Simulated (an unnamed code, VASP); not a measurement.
Si4Ge in VASP and in the unnamed code

INCAR

```
ALGO = Normal ; EDIFF = 1E-6
ENCUT = 500 ; GGA = PE
GGA_COMPAT = False ; ISIF = 2
ISMEAR = 0 ; LASPH = True
LCHARG = True ; LELF = True
LREAL = False ; LVHAR = True
LWAVE = False ; NBANDS = 41
NELM = 120 ; PREC = Accurate
SIGMA = 0.1
```

Contents of KPOINTS:

```
k-points
0
Gamma
  6 6 6
```

File POSCAR:

```
Si4Ge
1.0
    1.9549159280      1.1286712373     15.9120892379
   -1.9549159280      1.1286712373     15.9120892379
    0.0000000000     -2.2573424745     15.9120892379
Si Ge
8 2
Direct
    0.2267098966      0.2267098966      0.2267098966
    0.5760777324      0.5760777324      0.5760777324
    0.9751828253      0.9751828253      0.9751828253
    0.6257337902      0.6257337902      0.6257337902
    0.0248171747      0.0248171747      0.0248171747
    0.3742662098      0.3742662098      0.3742662098
    0.7732901034      0.7732901034      0.7732901034
    0.4239222676      0.4239222676      0.4239222676
    0.1760963825      0.1760963825      0.1760963825
    0.8239036175      0.8239036175      0.8239036175
```

Input for the unnamed code:

```yaml
crystal:
  lattice:
    - [1.954915928, 1.1286712373, 15.9120892379]
    - [-1.954915928, 1.1286712373, 15.9120892379]
    - [0.0, -2.2573424745, 15.9120892379]
  atoms:
    - { symbol: Si, position: [0.2267098966, 0.2267098966, 0.2267098966] }
    - { symbol: Si, position: [0.5760777324, 0.5760777324, 0.5760777324] }
    - { symbol: Si, position: [0.9751828253, 0.9751828253, 0.9751828253] }
    - { symbol: Si, position: [0.6257337902, 0.6257337902, 0.6257337902] }
    - { symbol: Si, position: [0.0248171747, 0.0248171747, 0.0248171747] }
    - { symbol: Si, position: [0.3742662098, 0.3742662098, 0.3742662098] }
    - { symbol: Si, position: [0.7732901034, 0.7732901034, 0.7732901034] }
    - { symbol: Si, position: [0.4239222676, 0.4239222676, 0.4239222676] }
    - { symbol: Ge, position: [0.1760963825, 0.1760963825, 0.1760963825] }
    - { symbol: Ge, position: [0.8239036175, 0.8239036175, 0.8239036175] }
basis:
  ecutwfc: 420
kpoints:
  mp_grid: { grid: [6, 6, 6] }
hamiltonian:
  xc: pbe
scf:
  occupations: { method: gaussian, width: 0.1 }
  lower_state_search: "off"
output:
  forces: true
  stress: true
  eigenvalues: true
```

Alike in both runs: task single point; functional PBE; k mesh 6 × 6 × 6; occupations gaussian, width 0.1 eV; no spin polarisation.

```csv
,VASP,unnamed code
version,VASP 6.6.1,unnamed code
potentials or method,"VASP PAW PBE potentials, release 64 (Si, Ge_d)","scalar-relativistic, plane waves, PAW"
plane-wave cutoff (eV),500,420
valence electrons in the cell,60,60
```

|  | VASP | unnamed code | unnamed code less VASP |
| --- | --- | --- | --- |
| gap on the k mesh at the Fermi level (eV) | 0.43 | 0.43 | -0.002 |
| least direct gap on the mesh (eV) | 0.95 | 0.94 | -0.004 |
| pressure (GPa) | -0.1 | 0.0 | +0.09 |
| traceless stress, the component that is largest in VASP (GPa) | 0.18 | 0.18 | 0.000 |
| rms of the force components (eV/Å) | 0.017 | 0.017 | +0.0004 |

Atom by atom the forces differ by 0.001 eV/Å (rms over components).

Cost of the runs:

|  | VASP | unnamed code |
| --- | --- | --- |
| wall time | not given | 5 s |
| run on | 1 core | 1 thread |
| processor | virtual AMD Turin | AMD EPYC 9R45 (Zen 5) |
| launch command | `mpirun -np 1 vasp_std > vasp.out` | `dft run input.yaml --threads 1 --pin off --max-ram 2560MiB --backend cpu --events-out ev --progress --plain --runs-dir out` |

Each run was timed once on a host shared with other jobs, which can slow it. A run may also have computed things that aren't shown. The unnamed code was a development build.
